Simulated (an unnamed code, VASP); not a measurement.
## One calculation of BaO, two programs

INCAR

```
SYSTEM = BaO
ALGO = Normal ; EDIFF = 1E-6
ENCUT = 600 ; GGA = PS
GGA_COMPAT = .False. ; ISIF = 2
ISMEAR = 0 ; LASPH = .True.
LCHARG = .True. ; LELF = .True.
LREAL = .False. ; LVHAR = .True.
LWAVE = .False. ; NBANDS = 15
NELM = 120 ; PREC = Accurate
SIGMA = 0.01
```

File KPOINTS:

```
k-points
0
Gamma
  8 8 8
  0 0 0
```

The input POSCAR:

```
BaO
1.0
    0.0000000000      2.7451861549      2.7314602241
    2.7451861549      0.0000000000      2.7314602241
    2.7451861549      2.7451861549      0.0000000000
Ba O
1 1
Direct
    0.0000000000      0.0000000000      0.0000000000
    0.5000000000      0.5000000000      0.5000000000
```

Input for the unnamed code:

```yaml
crystal:
  lattice:
    - [0.0, 2.74518615492, 2.73146022414]
    - [2.74518615492, 0.0, 2.73146022414]
    - [2.74518615492, 2.74518615492, 0.0]
  atoms:
    - { symbol: Ba, position: [0.0, 0.0, 0.0] }
    - { symbol: O, position: [0.5, 0.5, 0.5] }
kpoints:
  mp_grid: { grid: [8, 8, 8] }
scf:
  occupations: { method: fixed }
  convergence: { dr2_threshold: 1.0e-10 }
hamiltonian:
  xc: pbesol
  pseudopotentials: { kind: paw }
output:
  forces: true
  stress: true
  eigenstates:
    kpoints:
      - [0.0, 0.0, 0.0]
      - [0.0, -0.5, -0.5]
      - [-0.5, 0.0, -0.5]
      - [-0.5, -0.5, 0.0]
      - [-0.5, 0.0, 0.0]
      - [0.0, -0.5, 0.0]
      - [0.0, 0.0, -0.5]
      - [-0.5, -0.5, -0.5]
  eigenvalues: true
```

Change from the starting cell: z stretched by -0.5 %, x and y held, PAW files.

Alike in both runs: task single point; functional PBEsol; k mesh 8 × 8 × 8; no spin polarisation.

```csv
,VASP,unnamed code
version,VASP 6.6.1,unnamed code
potentials or method,"VASP PAW PBE potentials, release 64 (Ba_sv, O)","PAW with the unnamed code's default frozen-core files, scalar-relativistic"
plane-wave cutoff (eV),600,420
occupations,"gaussian, width 0.01 eV",fixed
valence electrons in the cell,16,16
```

The unnamed code gave:

- gap on the k mesh at the Fermi level (eV): 1.79
- pressure (GPa): 0.4
- traceless stress, the component that is largest in VASP (GPa): 0.30

**Question.** What did VASP give for the same quantities?

**Answer.** gap on the k mesh at the Fermi level (eV): 1.72; pressure (GPa): 2.3; traceless stress, the component that is largest in VASP (GPa): 0.39.

VASP's potentials were made for PBE, not for PBEsol.

Spin-orbit coupling is off throughout.

Cost of the runs:

|  | unnamed code | VASP |
| --- | --- | --- |
| wall time | 2.3 s | not given |
| run on | 1 thread | 1 core |
| processor | Arm Neoverse V2 | Intel Xeon 6975P-C |
| launch command | `dft run input.yaml --threads 1 --pin off --max-ram 3072MiB --backend cpu --events-out ev --progress --plain --runs-dir out` | `mpirun -np 1 vasp_std > vasp.out` |

Each run was timed once on a host shared with other jobs, which can slow it. A run may also have computed things that aren't shown. The unnamed code was a development build. These times show the scale of the cost.
